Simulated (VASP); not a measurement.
# WS2: single point with r2SCAN

The system is WS2, a slab with vacuum.

```xyz
3
Lattice="3.0849 0.0000 0.0000 -1.5425 2.7542 0.0000 0.0000 0.0000 30.8326" Properties=species:S:1:pos:R:3 pbc="T T T"
W     0.0000    1.8420    9.0000
S     1.5425    0.9152   10.5758
S     1.5425    0.9152    7.4242
```

This cell differs from its parent crystal: uniaxial x strain -3.0%.

```yaml
Program: VASP 6.6.1
Task: single point
Functional: r2SCAN
Potentials_or_basis: VASP PAW PBE potentials, release 64 (W_sv, S)
Cutoff: 520 eV
k_mesh: 12 × 12 × 1
Occupations: gaussian, width 0.01 eV
Spin: no spin polarisation
Dipole_correction: yes
Further_INCAR_settings: ALGO = Normal; EDIFF = 1e-06; NBANDS = 20
```

```json
{"Largest force": "0.024 eV/Å", "Band gap on the k mesh": "2.12 eV (least direct gap 2.15 eV)"}
```

Forces on the atoms (eV/Å):
```
W    0.000  0.002  0.000
S    0.000 -0.001  0.024
S    0.000 -0.001 -0.024
```

Levels at points of the mesh, in eV from the valence-band top:
| k point | band 11 | band 12 | band 13 | band 14 | band 15 | band 16 |
| --- | --- | --- | --- | --- | --- | --- |
| (0.00, 0.00, 0.00) | -1.76 | -1.51 | -0.20 | 3.10 | 3.13 | 3.31 |
| (0.50, 0.00, 0.00) | -2.37 | -1.40 | -0.98 | 3.19 | 3.68 | 4.39 |
| (0.00, 0.50, 0.00) | -2.50 | -1.16 | -1.06 | 3.21 | 3.61 | 4.54 |

Wall time 21 min on 1 thread of AMD EPYC 9R45 96-Core Processor (Zen 5) (shared host), peak memory 0.5 GiB.

Caveat: the cell differs from its parent crystal (uniaxial x strain -3.0%); the PAW data sets were made with another functional, which shifts forces and pressure a little; spin-orbit coupling is left out, which moves the levels of the heavy elements.
